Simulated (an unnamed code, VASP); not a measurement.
PbO: VASP beside the unnamed code

```
Pb O
1.0
     2.82014   -2.82014    0.00000
     2.82014    2.82014    0.00000
     0.00000    0.00000   10.14127
Pb O
4 4
Direct
  0.75000 0.25000 0.86681
  0.25000 0.75000 0.13319
  0.75000 0.25000 0.36681
  0.25000 0.75000 0.63319
  0.25000 0.25000 0.25000
  0.75000 0.75000 0.75000
  0.25000 0.25000 0.75000
  0.75000 0.75000 0.25000
```

Alike in both runs: functional PBEsol; k mesh 8 × 8 × 4; occupations gaussian, width 0.02 eV; no spin polarisation.

The unnamed code relaxed the structure, and its values are those at the end. VASP's run is a single point on that final structure, the one shown.

```csv
,VASP,unnamed code
version,VASP 6.6.1,unnamed code
potentials or method,"VASP PAW PBE potentials, release 64 (Pb_d, O)","scalar-relativistic, plane waves, PAW"
plane-wave cutoff (eV),600,420
valence electrons in the cell,80,80
```

The unnamed code gave:

| Property | Result |
| --- | --- |
| gap on the k mesh at the Fermi level (eV) | 1.23 |
| least direct gap on the mesh (eV) | 1.87 |
| pressure (GPa) | 0.0 |
| rms of the force components (eV/Å) | 0.004 |

Which values does VASP return?

gap on the k mesh at the Fermi level (eV): 1.23; least direct gap on the mesh (eV): 1.85; pressure (GPa): 0.0; rms of the force components (eV/Å): 0.012.

VASP's potentials were made for PBE, not for PBEsol. The functional is the same, so the differences come from potentials, cutoffs and numerics. The unnamed code's warnings: structure snapped to symmetry.

Spin-orbit coupling is off throughout.

Time and hardware:

|  | VASP | unnamed code |
| --- | --- | --- |
| wall time | not given | 138 s |
| run on | 1 core | 2 threads |
| processor | virtual AMD Turin | Arm Neoverse N1 |
| launch command | `mpirun -np 1 vasp_std > vasp.out` | `dft run input.yaml --threads 2 --pin off --max-ram 5120MiB --backend cpu --events-out ev --progress --plain --runs-dir out` |

Each time is that of a single run on a shared host, so it is rough. The unnamed code's time covers its whole relaxation, of 7 steps. The unnamed code was a development build.
